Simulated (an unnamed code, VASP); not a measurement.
# One calculation of Sb, two programs

Contents of INCAR:

```
SYSTEM = Sb
PREC = Accurate
ENCUT = 600
EDIFF = 1E-6
ISMEAR = -1
SIGMA = 0.05
LREAL = .False.
LASPH = .True.
NELM = 100
ALGO = Normal
ISIF = 3
LWAVE = .False.
LCHARG = .False.
GGA = RP
IVDW = 12
IBRION = 2
NSW = 60
EDIFFG = -0.01
```

File KPOINTS:

```
regular mesh
0
Gamma
  8 8 8
  0 0 0
```

POSCAR

```
Sb
1.0
    3.1600000000      0.0000000000      0.0000000000
    0.0000000000      3.1600000000      0.0000000000
    0.0000000000      0.0000000000      3.1600000000
Sb
1
Direct
    0.0000000000      0.0000000000      0.0000000000
```

The input input.yaml:

```yaml
crystal:
  lattice:
    - [3.16, 0.0, 0.0]
    - [0.0, 3.16, 0.0]
    - [0.0, 0.0, 3.16]
  atoms:
    - { symbol: Sb, position: [0.0, 0.0, 0.0] }
hamiltonian:
  xc: rpbe
  pseudopotentials: { kind: paw }
  dispersion: d3bj
kpoints:
  mp_grid: { grid: [8, 8, 8] }
scf:
  occupations: { method: fermi_dirac, width: 0.05 }
output:
  forces: true
  stress: true
  eigenvalues: true
relax:
  f_tol: 0.01
  max_steps: 40
  cell: { stress_tol: 0.05 }
```

Alike in both runs: task relaxation of cell and atoms; functional RPBE; dispersion D3(BJ); k mesh 8 × 8 × 8; occupations fermi-dirac, width 0.05 eV; no spin polarisation.

|  | VASP | unnamed code |
| --- | --- | --- |
| version | VASP 6.6.1 | unnamed code |
| potentials or method | VASP PAW PBE potentials, release 64 (Sb) | unnamed-code PAW |
| plane-wave cutoff (eV) | 600 | 420 |
| valence electrons in the cell | 5 | 15 |

|  | VASP | unnamed code | unnamed code less VASP |
| --- | --- | --- | --- |
| gap on the k mesh at the Fermi level, each at its own relaxed structure (eV) | none | none | - |
| relaxed volume (Å³/atom) | 23.23 | 23.20 | -0.032 |
| relaxed cell length with the largest relative difference (Å) | 2.853 | 2.852 | -0.0013 |

VASP's potentials were made for PBE, not for RPBE. A gap of «none» marks a metal or a gap that the smearing closes. VASP's potentials hold 5 valence electrons a cell and the unnamed code's 15, so a difference there can come from the potentials and not from the codes.

Neither program's run includes spin-orbit coupling. Noted on VASP's run: the volume moved by over 15 %. Noted on the unnamed code's run: the volume moved by over 15 %; the plane-wave basis is chosen anew once the cell has moved, so the energies of steps on either side of that aren't comparable.

How long it took:

|  | VASP | unnamed code |
| --- | --- | --- |
| wall time | not given | 2.5 s |
| run on | 1 core | 2 threads |
| processor | Intel Xeon 6975P-C (Granite Rapids) | Arm Neoverse V1 |
| launch command | `mpirun -np 1 vasp_std > vasp.out` | `dft run input.yaml --threads 2 --pin off --max-ram 5632MiB --backend cpu --events-out ev --progress --plain --runs-dir out` |

Each time is that of a single run on a host shared with other jobs, which can slow it. The unnamed code's time covers its whole relaxation, of 4 steps. The unnamed code was a development build. These times show the scale of the cost.
